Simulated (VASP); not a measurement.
HfS2, 3 atoms in the cell. The cell holds a slab with vacuum, 3 atoms: a = 3.691 Å, b = 3.691 Å, c = 32.000 Å, α = 90.00°, β = 90.00°, γ = 120.00°. 

| Property | Result |
| --- | --- |
| Program | VASP 6.6.1 |
| Task | single point |
| Functional | PBE |
| Dispersion | D3(BJ) |
| Potentials or basis | VASP PAW PBE potentials, release 64 (Hf_pv, S) |
| Cutoff | 400 eV |
| k mesh | 9 × 9 × 1 |
| Occupations | gaussian, width 0.02 eV |
| Spin | no spin polarisation |
| Dipole correction | yes |
| Further INCAR settings | ALGO = Normal; EDIFF = 1e-06; NBANDS = 18; NELMDL = -8 |

Potentials or basis: VASP PAW PBE potentials, release 64 (Hf_pv, S).

The run is started by

```sh
$ cat potpaw_PBE.64/Hf_pv/POTCAR potpaw_PBE.64/S/POTCAR > POTCAR
$ mpirun -np 1 vasp_std > vasp.out
```

Hardware: 1 thread of Intel Xeon 6975P-C, with other jobs on the host.

Task: Estimate the wall time of this run.

Result: Run time: 91 s on 1 thread of Intel Xeon 6975P-C, on a shared host, peak memory 0.34 GiB. Counts: scf iterations 26, k points 12.
